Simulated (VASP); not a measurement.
A run of VASP 6.6.1 is set up as follows.

Contents of INCAR:

```
SYSTEM = Al10Cl
ALGO = Normal
EDIFF = 1E-6
ENCUT = 400
GGA = PE
GGA_COMPAT = .FALSE.
ISIF = 2
ISMEAR = -1
IVDW = 12
LASPH = .TRUE.
LCHARG = .TRUE.
LELF = .TRUE.
LREAL = .FALSE.
LVHAR = .TRUE.
LWAVE = .FALSE.
NBANDS = 54
NELM = 120
NELMDL = -8
PREC = Accurate
SIGMA = 0.15
```

Contents of KPOINTS:

```
k-points
0
G
  2 3 1
  0 0 0
```

The input POSCAR:

```
Al10Cl
1.0
    8.1000000000      0.0000000000      0.0000000000
    0.0000000000      5.7275650000      0.0000000000
    0.0000000000      0.0000000000     18.7275650000
Al Cl
20 2
Direct
    0.0000000000      0.0000000000      0.0533972249
    0.5000000000      0.0000000000      0.0533972249
    0.0000000000      0.5000030554      0.0533972249
    0.5000000000      0.5000030554      0.0533972249
    0.2500000000      0.2500015277      0.1298567112
    0.7500000000      0.2500015277      0.1298567112
    0.2500000000      0.7500045831      0.1298567112
    0.7500000000      0.7500045831      0.1298567112
    0.0111851852      0.0198513679      0.1925290341
    0.4683950617      0.0153119170      0.2045434097
    0.0069876543      0.5300856472      0.1969289654
    0.4967037037      0.4697284099      0.2048958314
    0.2692345679      0.2808348749      0.2920027243
    0.7501604938      0.2369593361      0.2725874934
    0.2665185185      0.7241297131      0.2842708062
    0.7353333333      0.6835714654      0.2801378610
    0.0183209877      0.0216846077      0.3456722751
    0.5139382716     -0.0075948505      0.3451436425
   -0.0087901235      0.5594873214      0.3551235839
    0.4733703704      0.4937176619      0.3860939743
   -0.0264197531      0.6393816570      0.4796405726
    0.4751851852      0.5607094813      0.4946985900
```

Potentials or basis: VASP PAW PBE potentials, release 64 (Al, Cl).

Command:

```bash
$ cat potpaw_PBE.64/Al/POTCAR potpaw_PBE.64/Cl/POTCAR > POTCAR
$ mpirun -np 1 vasp_std > vasp.out
```

Question: Estimate the largest force.

Answer: 1.505 eV/Å.

Question: What does it give for the band gap on the k mesh?

Answer: Zero (bands 37 and 38 overlap by 0.41 eV).

Forces on the atoms (eV/Å):
```
Al   0.010  0.012 -0.115
Al   0.008 -0.109  0.542
Al   0.010 -0.078  0.091
Al  -0.002  0.021  0.435
Al  -0.140  0.294 -0.508
Al  -0.077 -0.073 -0.384
Al   0.331  0.048 -0.306
Al  -0.335  0.252  0.094
Al  -0.299 -0.027  1.185
Al   0.882 -0.943 -0.292
Al  -0.178 -0.478  0.725
Al   0.155  0.914 -0.336
Al  -0.793 -0.741 -0.098
Al   0.475 -0.692  0.374
Al  -0.217  0.964 -0.105
Al  -0.210  1.231 -0.177
Al  -0.288  0.366 -0.504
Al  -0.011 -0.065  0.188
Al   0.224 -0.603  1.250
Al   0.347  0.022 -1.260
Cl   0.099 -0.310 -1.470
Cl   0.007 -0.005  0.670
```

Caveat: the k points lie up to 0.39 Å⁻¹ apart; the atoms stand as in a frame of molecular dynamics; there is no dipole correction, which matters where the two faces differ.

Time and hardware: the PBE+D3(BJ) single point behind this (22 atoms in its input) needed 9.1 min of wall time on one MPI rank of Intel Xeon 8481C. The host was shared, so the time is rough.
